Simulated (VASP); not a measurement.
## SmO3: relaxation of cell and atoms with PBE

The system is SmO3.

```
Sm O
1.0
     0.00000    2.83308    2.83308
     2.83308    0.00000    2.83308
     2.83308    2.83308    0.00000
Sm O
1 3
Cartesian
  0.0000 0.0000 0.0000
  1.4165 1.4165 1.4165
  4.2496 4.2496 4.2496
  2.8331 2.8331 2.8331
```

| Quantity | Value |
| --- | --- |
| Program | VASP 6.6.1 |
| Task | relaxation of cell and atoms |
| Functional | PBE |
| Potentials or basis | VASP PAW PBE potentials, release 64 (Sm, O) |
| Cutoff | 600 eV |
| k mesh | 14 × 14 × 14 |
| Occupations | gaussian, width 0.1 eV |
| Spin | no spin polarisation |
| Dipole correction | no |
| Further INCAR settings | ALGO = Normal; EDIFF = 1e-07; IBRION = 2; EDIFFG = -0.01; NSW = 100; ISIF = 3 |

```
Relaxed volume                         : 10.13 Å³/atom
Relaxed cell                           : a = 3.855 Å, b = 3.855 Å, c = 3.855 Å, α = 60.00°, β = 60.00°, γ = 60.00°
Space group after relaxing (to 0.05 Å) : Fm-3m (No. 225)
Energy gained by relaxing              : 66.7 meV/atom
Ionic steps                            : 3
Pressure after relaxing                : -0.1 GPa
Band gap on the k mesh                 : zero (band 17 reaches 3.82 eV, above the bottom of band 18 at 3.66 eV)
```

The path:
| step | energy change (eV) | largest force (eV/Å) | pressure (GPa) | volume (Å³) |
| --- | --- | --- | --- | --- |
| 1 | 0.0000 | 0.0000 | -15.36 | 45.48 |
| 2 | -0.2173 | 0.0000 | 9.66 | 38.68 |
| 3 | -0.2666 | 0.0000 | -0.05 | 40.52 |

Final structure:
```
CELL_PARAMETERS angstrom
0.00000 2.72619 2.72619
2.72619 0.00000 2.72619
2.72619 2.72619 0.00000
ATOMIC_POSITIONS crystal
Sm 0.00000 0.00000 0.00000
O 0.25000 0.25000 0.25000
O 0.75000 0.75000 0.75000
O 0.50000 0.50000 0.50000
```

Levels at points of the mesh, in eV from the Fermi level:
```csv
k point,band 14,band 15,band 16,band 17,band 18,band 19,band 20,band 21
"(0.00, 0.00, 0.00)",0.02,0.02,0.02,0.13,0.13,0.13,0.17,0.76
"(0.50, 0.00, 0.00)",-0.47,-0.47,-0.03,-0.03,0.02,0.04,0.10,0.44
"(0.50, 0.50, 0.00)",-1.38,-0.53,-0.53,-0.12,0.10,0.10,0.19,0.89
```

It took 24 min on 1 thread of AMD EPYC 7R43 64-Core Processor (Zen 3) (shared host), peak memory 0.25 GiB.

Caveat: spin-orbit coupling is left out, which moves the levels of the heavy elements; the run has no spin polarisation; without U or exact exchange the f levels are misplaced, which can close gaps and shift moments and volumes. With open d or f shells a metallic result of PBE can be an artefact of self-interaction; +U or a hybrid may open a gap.
